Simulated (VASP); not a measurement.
# HfHg2 (Fd-3m) in VASP: single point with PBE

Aim: the single point of HfHg2 with PBE.

All numbers are computed with VASP 6.6.1; they aren't measurements. Logs are shortened: lines on timing, memory, paths and dates and some standing lists are left out, and cuts for length are marked.

### Step 1. The cell of the first run

The structure is cubic, space group Fd-3m (No. 227). Conventional cell: a = 8.206 Å, b = 8.206 Å, c = 8.206 Å, α = 90.00°, β = 90.00°, γ = 90.00°. Hf (site symmetry -43m) has 12 Hg at 3.40 Å and 4 Hf at 3.55 Å within 4.5 Å. Within 3.8 Å of Hg (site symmetry -3m) lie 6 Hg at 2.90 Å and 6 Hf at 3.40 Å.

### Step 2. Single point, PBE

POSCAR reads:

```
HfHg2
1.0
    0.0000000000      4.1028010000      4.1028010000
    4.1028010000      0.0000000000      4.1028010000
    4.1028010000      4.1028010000      0.0000000000
Hf Hg
2 4
Direct
    0.0000000000      0.0000000000      0.0000000000
    0.2500000000      0.2500000000      0.2500000000
    0.6250000000      0.6250000000      0.6250000000
    0.1250000000      0.6250000000      0.6250000000
    0.6250000000      0.6250000000      0.1250000000
    0.6250000000      0.1250000000      0.6250000000
```

INCAR.step1 reads:

```
  PREC = Accurate
  ENCUT = 400
  EDIFF = 1E-6
  ISMEAR = 0
  SIGMA = 0.1253
  LREAL = False
  LASPH = True
  NELM = 120
  ALGO = Normal
  ISIF = 2
  LWAVE = False
  LCHARG = True
  LMAXMIX = 4
  GGA = PE
  NBANDS = 43
  GGA_COMPAT = False
  NEDOS = 2001
  LORBIT = 11
```

KPOINTS.step1 reads:

```
Automatic mesh
0
Gamma
  7 7 7
```

INCAR.step2 reads:

```
  PREC = Accurate
  ENCUT = 400
  EDIFF = 1E-6
  ISMEAR = -5
  SIGMA = 0.1253
  LREAL = False
  LASPH = True
  NELM = 120
  ALGO = Normal
  ISIF = 2
  LWAVE = False
  LCHARG = False
  LMAXMIX = 4
  GGA = PE
  LORBIT = 10
  NEDOS = 1001
  ICHARG = 11
  GGA_COMPAT = False
```

KPOINTS.step2 reads:

```
Automatic mesh
0
Gamma
  11 11 11
```

Potentials or basis: VASP PAW PBE potentials, release 64 (Hf_pv, Hg).

Started as:

```
$ cat potpaw_PBE.64/Hf_pv/POTCAR potpaw_PBE.64/Hg/POTCAR > POTCAR
$ cp INCAR.step1 INCAR
$ cp KPOINTS.step1 KPOINTS
$ mpirun -np 1 vasp_std > vasp.out
$ cp INCAR.step2 INCAR
$ cp KPOINTS.step2 KPOINTS
$ mpirun -np 1 vasp_std > vasp.out
```

OUTCAR:

```text
PREC = Accurate
   ENCUT = 400
   EDIFF = 1E-6
   ISMEAR = -5
   LREAL = False
   LASPH = True
   NELM = 120
   ISIF = 2
   GGA = PE
   LORBIT = 10
   ICHARG = 11

 ion  position               nearest neighbor table
   1  0.000  0.000  0.000-   3 3.40   5 3.40   6 3.40   3 3.40   4 3.40   5 3.40   4 3.40   6 3.40
                             3 3.40   4 3.40   5 3.40   6 3.40   2 3.55   2 3.55   2 3.55   2 3.55
   2  0.250  0.250  0.250-   4 3.40   6 3.40   3 3.40   4 3.40   5 3.40   3 3.40   5 3.40   6 3.40
                             4 3.40   5 3.40   6 3.40   3 3.40   1 3.55   1 3.55   1 3.55   1 3.55
   3  0.625  0.625  0.625-   4 2.90   5 2.90   6 2.90   5 2.90   6 2.90   4 2.90   1 3.40   2 3.40
                             1 3.40   2 3.40   1 3.40   2 3.40
   4  0.125  0.625  0.625-   3 2.90   5 2.90   6 2.90   3 2.90   5 2.90   6 2.90   2 3.40   1 3.40
                             2 3.40   1 3.40   1 3.40   2 3.40
   5  0.625  0.625  0.125-   3 2.90   3 2.90   4 2.90   6 2.90   6 2.90   4 2.90   1 3.40   2 3.40
                             1 3.40   2 3.40   1 3.40   2 3.40
   6  0.625  0.125  0.625-   3 2.90   5 2.90   3 2.90   4 2.90   5 2.90   4 2.90   1 3.40   2 3.40
                             1 3.40   2 3.40   1 3.40   2 3.40

  LATTYP: Found a face centered cubic cell.
 ALAT       =     8.2056020000

  Lattice vectors:

 A1 = (   0.0000000000,   4.1028010000,   4.1028010000)
 A2 = (   4.1028010000,   0.0000000000,   4.1028010000)
 A3 = (   4.1028010000,   4.1028010000,   0.0000000000)

Analysis of symmetry for initial positions (statically):
=====================================================================
 Subroutine PRICEL returns:
 Original cell was already a primitive cell.

 Routine SETGRP: Setting up the symmetry group for a
 face centered cubic supercell.

 Subroutine GETGRP returns: Found 48 space group operations
 (whereof 24 operations were pure point group operations)
 out of a pool of 48 trial point group operations.

The static configuration has the point symmetry T_d .
 The point group associated with its full space group is O_h .

Analysis of symmetry for dynamics (positions and initial velocities):
=====================================================================
 Subroutine PRICEL returns:
 Original cell was already a primitive cell.

 Routine SETGRP: Setting up the symmetry group for a
 face centered cubic supercell.

 Subroutine GETGRP returns: Found 48 space group operations
 (whereof 24 operations were pure point group operations)
 out of a pool of 48 trial point group operations.

The dynamic configuration has the point symmetry T_d .
 The point group associated with its full space group is O_h .

 Subroutine INISYM returns: Found 48 space group operations
 (whereof 24 operations are pure point group operations),
 and found     1 'primitive' translations

----------------------------------------------------------------------------------------

                                     Primitive cell

  volume of cell :     138.1247

  direct lattice vectors                    reciprocal lattice vectors
     0.000000000  4.102801000  4.102801000    -0.121867963  0.121867963  0.121867963
     4.102801000  0.000000000  4.102801000     0.121867963 -0.121867963  0.121867963
     4.102801000  4.102801000  0.000000000     0.121867963  0.121867963 -0.121867963

  length of vectors
     5.802236818  5.802236818  5.802236818     0.211081504  0.211081504  0.211081504

  position of ions in fractional coordinates (direct lattice)
     0.000000000  0.000000000  0.000000000
     0.250000000  0.250000000  0.250000000
     0.625000000  0.625000000  0.625000000
     0.125000000  0.625000000  0.625000000
     0.625000000  0.625000000  0.125000000
     0.625000000  0.125000000  0.625000000

  ion indices of the primitive-cell ions
   primitive index   ion index
                 1           1
                 2           2
                 3           3
                 4           4
                 5           5
                 6           6

----------------------------------------------------------------------------------------

 KPOINTS: Automatic mesh

Automatic generation of k-mesh.
 Grid dimensions read from file:
 generate k-points for:   11   11   11

 Generating k-lattice:

  Cartesian coordinates                     Fractional coordinates (reciprocal lattice)
    -0.011078906  0.011078906  0.011078906     0.090909091  0.000000000  0.000000000
     0.011078906 -0.011078906  0.011078906     0.000000000  0.090909091  0.000000000
     0.011078906  0.011078906 -0.011078906     0.000000000  0.000000000  0.090909091

  Length of vectors
     0.019189228  0.019189228  0.019189228

  Shift w.r.t. Gamma in fractional coordinates (k-lattice)
     0.000000000  0.000000000  0.000000000

 TETIRR: Found    201 inequivalent tetrahedra from     7986

 Subroutine IBZKPT returns following result:
 ===========================================

 Found     56 irreducible k-points:

 Following reciprocal coordinates:
            Coordinates               Weight
  0.000000  0.000000  0.000000      1.000000
  0.090909  0.000000  0.000000      8.000000
  0.181818  0.000000  0.000000      8.000000
  0.272727  0.000000  0.000000      8.000000
  0.363636  0.000000  0.000000      8.000000
  0.454545  0.000000  0.000000      8.000000
[... 16 lines left out ...]
 -0.272727  0.181818  0.000000     24.000000
 -0.181818  0.181818  0.000000     12.000000
 [... further k-points ...]
   k-points           NKPTS =     56   k-points in BZ     NKDIM =     56   number of bands    NBANDS=     40
   number of dos      NEDOS =   1001   number of ions     NIONS =      6
   total plane-waves  NPLWV =  64000
   dimension x,y,z NGX =    40 NGY =   40 NGZ =   40
   dimension x,y,z NGXF=    80 NGYF=   80 NGZF=   80
   ions per type =               2   4
   NGX,Y,Z   is equivalent  to a cutoff of  11.46, 11.46, 11.46 a.u.
   NGXF,Y,Z  is equivalent  to a cutoff of  22.92, 22.92, 22.92 a.u.
 SYSTEM =  unknown system
   PREC   = accura    normal or accurate (medium, high low for compatibility)
   ISTART =      0    job   : 0-new  1-cont  2-samecut
   ICHARG =     11    charge: 1-file 2-atom 10-const
   ISPIN  =      1    spin polarized calculation?
   LNONCOLLINEAR =      F non collinear calculations
   LSORBIT =      F    spin-orbit coupling
   LASPH  =      T    aspherical Exc in radial PAW
   ENCUT  =  400.0 eV  29.40 Ry    5.42 a.u.   9.46  9.46  9.46*2*pi/ulx,y,z
   NELM   =    120;   NELMIN=  2; NELMDL=  0     # of ELM steps
   EDIFF  = 0.1E-05   stopping-criterion for ELM
   LREAL  =      F    real-space projection
   EDIFFG = 0.1E-04   stopping-criterion for IOM
   NSW    =      0    number of steps for IOM
   IBRION =     -1    ionic relax: 0-MD 1-quasi-New 2-CG
   NFREE  =      0    steps in history (QN), initial steepest desc. (CG)
   ISIF   =      2    stress and relaxation
   ISYM   =      2    0-nonsym 1-usesym 2-fastsym
   POTIM  = 0.5000    time-step for ionic-motion
   TEBEG  =    0.0;   TEEND  =   0.0 temperature during run
   PSTRESS=    0.0 pullay stress
   NELECT =      68.0000    total number of electrons
   NUPDOWN=      -1.0000    fix difference up-down
   EMIN   =  10.00;   EMAX   =-10.00  energy-range for DOS
   EFERMI =   0.00;   METHOD = LEGACY
   ISMEAR =    -5;   SIGMA  =   0.13  broadening in eV -4-tet -1-fermi 0-gaus
   EFERMI_NEDOS =   21; number of points for ismear=-14 and -15
   IALGO  =     38    algorithm
   IMIX   =      4    mixing-type and parameters
     AMIX     =   0.40;   BMIX     =  1.00
     AMIX_MAG =   1.60;   BMIX_MAG =  1.00
  volume/ion in A,a.u.               =      23.02       155.35
  Fermi-wavevector in a.u.,A,eV,Ry     =   1.292669  2.442790 22.735244  1.670993
  Thomas-Fermi vector in A             =   2.424363
   LORBIT       =     10    0 simple, 1 ext, 2 COOP (PROOUT), +10 PAW based schemes
   GGA     = PE    functional components
   LHFCALC =     F    Hartree Fock is set to
   AEXX    =    0.0000 exact exchange contribution
   IVDW    =     0    specifies the selected vdW correction
   LEPSILON=     F    determine dielectric tensor
   LRPA    =     F    only Hartree local field effects (RPA)
 non-spin polarized calculation
 Fermi weights with tetrahedron method with Bloechl corrections
  energy-cutoff  :      400.00
  volume of cell :      138.12
 maximum number of plane-waves:      2565
 NGX is ok and might be reduce to    40

 number of electron      67.9999983 magnetization

 Free energy of the ion-electron system (eV)
  ---------------------------------------------------
  ext. energy  EPLUGINS =         0.00000000
  ---------------------------------------------------
  free energy    TOTEN  =       -18.58298384 eV

  energy without entropy =      -18.58298384  energy(sigma->0) =      -18.58298384

 E-fermi :   3.8171     XC(G=0): -11.1244

 val. band max:        3.8266433072   @ k =  -0.4545   0.3636   0.0909
 cond. band min:       3.8229626957   @ k =   0.4545   0.0000   0.0000
 fundamental gap:     -0.0036806115
 Fermi energy:         3.8171180138

 k-point     1 :       0.0000    0.0000    0.0000
  band No.  band energies     occupation
      1     -27.7894      2.00000
      2     -27.7894      2.00000
      3     -27.7894      2.00000
      4     -27.7241      2.00000
      5     -27.7241      2.00000
      6     -27.7241      2.00000
[... 32 lines left out ...]
     39       5.9286      0.00000
[... 988 lines left out ...]
     39       6.2757      0.00000
     40       6.5028      0.00000

 [... further k-points ...]

------------------------ aborting loop because EDIFF is reached ----------------------------------------

  FORCE on cell =-STRESS in cart. coord.  units (eV):
  Direction    XX          YY          ZZ          XY          YZ          ZX
  --------------------------------------------------------------------------------------
  -------------------------------------------------------------------------------------
  Total       -3.3473991     -3.3473991     -3.3473991      0.0000000      0.0000000      0.0000000
  in kB      -38.8281526    -38.8281526    -38.8281526      0.0000000      0.0000000      0.0000000
  external PRESSURE =     -38.8281526 kB  Pullay stress =       0.0000000 kB

 VOLUME and BASIS-vectors are now :
 -----------------------------------------------------------------------------
  energy-cutoff  :      400.00
  volume of cell :      138.12
      direct lattice vectors                 reciprocal lattice vectors
     0.000000000  4.102801000  4.102801000    -0.121867963  0.121867963  0.121867963
     4.102801000  0.000000000  4.102801000     0.121867963 -0.121867963  0.121867963
     4.102801000  4.102801000  0.000000000     0.121867963  0.121867963 -0.121867963

 POSITION                                       TOTAL-FORCE (eV/Angst)
 -----------------------------------------------------------------------------------
      0.00000      0.00000      0.00000        -0.000000     -0.000000     -0.000000
      2.05140      2.05140      2.05140         0.000000      0.000000      0.000000
      5.12850      5.12850      5.12850        -0.000000      0.000000     -0.000000
      5.12850      3.07710      3.07710        -0.000000      0.000000     -0.000000
      3.07710      3.07710      5.12850        -0.000000     -0.000000     -0.000000
      3.07710      5.12850      3.07710        -0.000000     -0.000000     -0.000000
 -----------------------------------------------------------------------------------
    total drift:                                0.000000      0.000000      0.000000

  FREE ENERGIE OF THE ION-ELECTRON SYSTEM (eV)
  ---------------------------------------------------
  free  energy   TOTEN  =       -18.5829838382 eV

  energy  without entropy=      -18.5829838382  energy(sigma->0) =      -18.58298384

 total charge

# of ion       s       p       d       tot
------------------------------------------
    1        0.271   6.213   1.341   7.825
    2        0.271   6.213   1.341   7.825
    3        0.782   0.475   9.294  10.551
    4        0.782   0.475   9.294  10.551
    5        0.782   0.475   9.294  10.551
    6        0.782   0.475   9.294  10.551
--------------------------------------------------
tot          3.669  14.327  39.857  57.852
```

Wall time 4.8 min (1 thread of Intel Xeon (Emerald Rapids), shared host); peak memory 0.33 GiB.

Results:

* Valence electrons inside the program's atomic spheres: Hf 7.83; Hg 10.55

Caveat: spin-orbit coupling is left out, which moves the levels of the heavy elements.
